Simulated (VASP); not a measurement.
Write the native input for VASP 6.6.1 that does the following.

```yaml
Task: single point
Functional: PBEsol
Potentials_or_basis: VASP PAW PBE potentials, release 64 (W_sv, S)
Cutoff: 520 eV
k_mesh: 12 × 12 × 4
Occupations: gaussian, width 0.05 eV
Spin: no spin polarisation
Dipole_correction: no
Further_INCAR_settings: ALGO = Normal; EDIFF = 1e-07; NBANDS = 35
```

The structure of WS2 lies in POSCAR:

```
WS2
1.0
    3.2911491100     -0.0002181458     -0.0917872788
   -1.6457634748      2.7855091217     -0.0077252718
   -0.3607990904     -0.2433718250     12.6557621287
W S
2 4
Direct
    0.3510144747      0.6465652230      0.2398750822
    0.6683747203      0.3457982847      0.7630891575
    0.4006092407      0.6932588890      0.6156424039
    0.6015600611      0.2709067643      0.1202068611
    0.3062501853      0.6760278152      0.8796884384
    0.6721913179      0.3674430238      0.3814980569
```

This cell differs from its parent crystal: atoms moved at random and the cell strained at random.

The input as run:

INCAR

```
PREC     = Accurate       # precision mode
ENCUT    = 520            # plane-wave cutoff, eV
EDIFF    = 1E-7           # SCF threshold, eV
ISMEAR   = 0              # smearing method
SIGMA    = 0.05           # smearing width, eV
LREAL    = F              # projectors in reciprocal space
LASPH    = T              # aspherical terms in the spheres
NELM     = 60             # most SCF steps
ALGO     = Normal         # electronic algorithm
ISIF     = 2              # what is computed and relaxed
LWAVE    = F              # write WAVECAR
LCHARG   = T              # write CHGCAR
GGA      = PS             # functional
LELF     = T              # ELF
LVHAR    = T            
NBANDS   = 35             # bands
```

KPOINTS

```
Automatic mesh
0
Gamma
  12 12 4
```

Potentials or basis: VASP PAW PBE potentials, release 64 (W_sv, S).

Launch:

```bash
$ cat potpaw_PBE.64/W_sv/POTCAR potpaw_PBE.64/S/POTCAR > POTCAR
$ mpirun -np 1 vasp_std > vasp.out
```

Results of the run:

| Property | Result |
| --- | --- |
| Pressure | -12.1 GPa |
| Largest force | 4.275 eV/Å |
| Band gap on the k mesh | 0.34 eV (least direct gap 0.82 eV) |

Caveat: the cell differs from its parent crystal (atoms moved at random and the cell strained at random); the cell stands under tension; the PAW data sets were made with another functional, which shifts forces and pressure a little; spin-orbit coupling is left out, which moves the levels of the heavy elements.

It took 29 min on 1 thread of AMD EPYC (Zen 3), with other jobs on the host, peak memory 0.87 GiB.
